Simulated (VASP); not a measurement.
# In (Fm-3m) in VASP: notebook, part 2 of 2

VASP 6.6.1.

**3. Single point, PBEsol**

This run uses another cell than the first one, of 25.78 Å³/atom, 1.153 times its volume.

The input, INCAR:

```
PREC = Accurate ; ENCUT = 520
EDIFF = 1E-6 ; ISMEAR = 0
SIGMA = 0.1 ; LREAL = F
LASPH = T ; NELM = 60
ALGO = Normal ; ISIF = 2
LWAVE = F ; LCHARG = T
GGA = PS ; LELF = T
LVHAR = T ; NBANDS = 12
```

The input, KPOINTS:

```
Automatic mesh
0
Gamma
  8 8 8
```

The input, POSCAR:

```
In
1.0
    0.0000000000      2.3445574814      2.3445574814
    2.3445574814      0.0000000000      2.3445574814
    2.3445574814      2.3445574814      0.0000000000
In
1
Direct
    0.0000000000      0.0000000000      0.0000000000
```

Potentials or basis: VASP PAW PBE potentials, release 64 (In_d).

Started as:

```bash
> cat potpaw_PBE.64/In_d/POTCAR > POTCAR
> mpirun -np 1 vasp_std > vasp.out
```

OUTCAR:

```text
PREC = Accurate
   ENCUT = 520
   EDIFF = 1E-6
   ISMEAR = 0
   LREAL = F
   LASPH = T
   NELM = 60
   ISIF = 2
   GGA = PS

 ion  position               nearest neighbor table
   1  0.000  0.000  0.000-

  LATTYP: Found a face centered cubic cell.
 ALAT       =     4.6891149628

  Lattice vectors:

 A1 = (   0.0000000000,   2.3445574814,   2.3445574814)
 A2 = (   2.3445574814,   0.0000000000,   2.3445574814)
 A3 = (   2.3445574814,   2.3445574814,   0.0000000000)

Analysis of symmetry for initial positions (statically):
[... 529 lines left out ...]
      4      -6.8203      2.00000
      5      -6.6971      2.00000
      6       3.9681      2.00000
      7       5.1185      2.00000
      8      11.3770      0.00000
      9      12.6052      0.00000
     10      18.3611      0.00000
     11      20.8345      0.00000
     12      25.9909      0.00000

 [... further k-points ...]
[... 5 lines left out ...]
  --------------------------------------------------------------------------------------
  -------------------------------------------------------------------------------------
  Total       -0.0410023     -0.0410023     -0.0410023     -0.0000000      0.0000000      0.0000000
  in kB       -2.5486238     -2.5486238     -2.5486238     -0.0000000      0.0000000      0.0000000
  external PRESSURE =      -2.5486238 kB  Pullay stress =       0.0000000 kB

 VOLUME and BASIS-vectors are now :
 -----------------------------------------------------------------------------
  energy-cutoff  :      520.00
  volume of cell :       25.78
      direct lattice vectors                 reciprocal lattice vectors
     0.000000000  2.344557481  2.344557481    -0.213259860  0.213259860  0.213259860
     2.344557481  0.000000000  2.344557481     0.213259860 -0.213259860  0.213259860
     2.344557481  2.344557481  0.000000000     0.213259860  0.213259860 -0.213259860

 POSITION                                       TOTAL-FORCE (eV/Angst)
 -----------------------------------------------------------------------------------
      0.00000      0.00000      0.00000        -0.000000      0.000000      0.000000
 -----------------------------------------------------------------------------------
    total drift:                               -0.000000     -0.000000      0.000000

  FREE ENERGIE OF THE ION-ELECTRON SYSTEM (eV)
  ---------------------------------------------------
  free  energy   TOTEN  =        -2.9621405963 eV

  energy  without entropy=       -2.9610739578  energy(sigma->0) =       -2.96160728
```

Wall time 7.3 s (1 thread of AMD EPYC 7R13 (Zen 3), shared host); peak memory 0.12 GiB.

Results:

* Free energy: -2.9621 eV
* Pressure: -0.3 GPa

Levels at points of the mesh, in eV from the Fermi level:
| k point | band 3 | band 4 | band 5 | band 6 | band 7 | band 8 | band 9 | band 10 |
| --- | --- | --- | --- | --- | --- | --- | --- | --- |
| (0.00, 0.00, 0.00) | -14.65 | -14.47 | -14.47 | -9.76 | 10.59 | 10.59 | 10.59 | 11.47 |
| (0.50, 0.00, 0.00) | -14.64 | -14.30 | -14.30 | -4.43 | -3.55 | 8.41 | 8.41 | 10.77 |
| (0.50, 0.50, 0.00) | -14.31 | -14.26 | -14.26 | -2.37 | -2.17 | 3.96 | 3.96 | 7.36 |

Caveat: the PAW data sets were made with another functional, which shifts forces and pressure a little; spin-orbit coupling is left out, which moves the levels of the heavy elements.

**4. Relaxation of cell and atoms, PBEsol**

The input, INCAR:

```
ALGO = Normal ; EDIFF = 1E-6
EDIFFG = -0.05 ; ENCUT = 600
GGA = PS ; IBRION = 2
ISIF = 3 ; ISMEAR = 0
LASPH = T ; LCHARG = F
LREAL = F ; LWAVE = F
NELM = 60 ; NSW = 80
PREC = Accurate ; SIGMA = 0.1
```

The input, KPOINTS:

```
k-points
0
Gamma
  8 8 8
```

The input, POSCAR:

```
In
1.0
    0.0000000000      2.2355732838      2.2355732838
    2.2355732838      0.0000000000      2.2355732838
    2.2355732838      2.2355732838      0.0000000000
In
1
Direct
    0.0000000000      0.0000000000      0.0000000000
```

Started as:

```bash
> cat potpaw_PBE.64/In_d/POTCAR > POTCAR
> mpirun -np 1 vasp_std > vasp.out
```

Wall time 15 s (1 thread of AMD EPYC 7R13 (Zen 3), shared host); peak memory 0.14 GiB.

It converged, with:

```
Free energy                            : -2.9614 eV
Relaxed volume                         : 25.61 Å³/atom
Relaxed cell                           : a = 3.309 Å, b = 3.309 Å, c = 3.309 Å, α = 60.00°, β = 60.00°, γ = 60.00°
Space group after relaxing (to 0.05 Å) : Fm-3m (No. 225)
Energy gained by relaxing              : 79.4 meV/atom
Ionic steps                            : 3
Pressure after relaxing                : 0.1 GPa
```

Step by step:
```
step  energy change (eV)  largest force (eV/Å)  pressure (GPa)  volume (Å³)
   1              0.0000                0.0000            8.86        22.35
   2             -0.0747                0.0000           -1.47        26.59
   3             -0.0794                0.0000            0.05        25.61
```

Final structure:
```yaml
crystal:
  lattice:
    - [0.00000, 2.33961, 2.33961]
    - [2.33961, 0.00000, 2.33961]
    - [2.33961, 2.33961, 0.00000]
  atoms:
    - { symbol: In, position: [0.00000, 0.00000, 0.00000] }
```

Levels at points of the mesh, in eV from the Fermi level:
```csv
k point,band 4,band 5,band 6,band 7,band 8,band 9
"(0.00, 0.00, 0.00)",-14.47,-14.47,-9.80,10.65,10.65,10.65
"(0.50, 0.00, 0.00)",-14.31,-14.31,-4.44,-3.58,8.45,8.45
"(0.50, 0.50, 0.00)",-14.26,-14.26,-2.39,-2.16,3.97,3.97
```

Caveat: the PAW data sets were made with another functional, which shifts forces and pressure a little; spin-orbit coupling is left out, which moves the levels of the heavy elements.

**5. Overview**

| task | cell | cutoff (eV) | gap on the mesh (eV) | pressure (GPa) |
| --- | --- | --- | --- | --- |
| single point | a = 3.162 Å, angles 60.0°, 1 atom | 520 | none | 8.8 |
| single point | a = 3.316 Å, angles 60.0°, 1 atom | 520 | none | -0.3 |
| relaxation of cell and atoms | relaxed from a = 3.162 Å, angles 60.0°, 1 atom | 600 | none | 0.1 |

Alike in all rows: level PBEsol; potentials or basis VASP PAW PBE potentials, release 64 (In_d); no spin polarisation; k mesh 8 × 8 × 8; smearing gaussian 0.1 eV.

Caveats: the PAW data sets were made with another functional, which shifts forces and pressure a little; spin-orbit coupling is left out, which moves the levels of the heavy elements.

Total energies depend on the potentials used, so only differences within one code and one set of settings carry meaning.
